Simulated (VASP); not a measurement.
Input of a VASP 6.6.1 run:

The input INCAR:

```
PREC = Accurate
ENCUT = 500
EDIFF = 1E-6
ISMEAR = -1
SIGMA = 0.05
LREAL = False
LASPH = True
NELM = 120
ALGO = Normal
ISIF = 2
LWAVE = False
LCHARG = False
GGA = CA
NBANDS = 36
GGA_COMPAT = False
```

Contents of KPOINTS:

```
regular mesh
0
Gamma
  8 8 8
```

Contents of POSCAR:

```
CrRh3
1.0
    3.7905530633      0.0000000000      0.0000000000
    0.0000000000      3.7905530633      0.0000000000
    0.0000000000      0.0000000000      3.7905530633
Cr Rh
1 3
Direct
    0.0000000000      0.0000000000      0.0000000000
    0.0000000000      0.5000000000      0.5000000000
    0.5000000000      0.5000000000      0.0000000000
    0.5000000000      0.0000000000      0.5000000000
```

Potentials or basis: VASP PAW LDA potentials, release 64 (Cr_pv, Rh_pv).

The run is started by

```bash
$ cat potpaw_LDA.64/Cr_pv/POTCAR potpaw_LDA.64/Rh_pv/POTCAR > POTCAR
$ mpirun -np 1 vasp_std > vasp.out
```

Task: Estimate the pressure.

Result: -18.2 GPa.

Task: What does it give for the band gap on the k mesh?

Result: Zero (an odd number of electrons rules out a gap without spin polarisation).

Caveat: the cell stands under tension; the run has no spin polarisation. Spin polarisation is off, so any magnetic state and its effect on volume and gap are missing.

Run time: the LDA single point behind this (4 atoms in its input) needed 65 s of wall time on one MPI rank of Intel Xeon 8481C. The host was shared, so the time is rough.
